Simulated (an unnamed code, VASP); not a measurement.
# Two plane-wave programs on CsSnBr3

```
Cs Sn Br
1.0
     5.83901    0.00000    0.00000
     0.00000    5.83901    0.00000
     0.00000    0.00000    5.83901
Cs Sn Br
1 1 3
Direct
  0.00000 0.00000 0.00000
  0.50000 0.50000 0.50000
  0.50000 0.00000 0.50000
  0.50000 0.50000 0.00000
  0.00000 0.50000 0.50000
```

Alike in both runs: task single point; functional PBE; k mesh 2 × 2 × 2; no spin polarisation.

|  | VASP | unnamed code |
| --- | --- | --- |
| version | VASP 6.6.1 | unnamed code |
| potentials or method | VASP PAW PBE potentials, release 64 (Cs_sv, Sn_d, Br) | scalar-relativistic, plane waves, PAW |
| plane-wave cutoff (eV) | 500 | 420 |
| occupations | gaussian, width 0.01 eV | fixed |
| valence electrons in the cell | 44 | 44 |

|  | VASP | unnamed code | unnamed code less VASP |
| --- | --- | --- | --- |
| gap on the k mesh at the Fermi level (eV) | 0.44 | 0.44 | 0.000 |
| least direct gap on the mesh (eV) | 0.44 | 0.44 | 0.000 |
| pressure (GPa) | 2.2 | 2.2 | +0.01 |

The k mesh is coarse, so the values compare programs but aren't converged. Neither program's run includes spin-orbit coupling.

Time and hardware:

|  | VASP | unnamed code |
| --- | --- | --- |
| wall time | not given | 9.7 s |
| run on | 1 core | 1 thread |
| processor | Intel Xeon Platinum 8488C (Sapphire Rapids) | not recorded |
| launch command | `mpirun -np 1 vasp_std > vasp.out` | `dft run input.yaml --threads 1 --pin off --max-ram 1331MiB --backend cpu --events-out ev --progress --plain --runs-dir out` |

Each run was timed once on a shared host, so it is rough. A run may also have computed things that aren't shown. The unnamed code was a development build. These times show the scale of the cost.
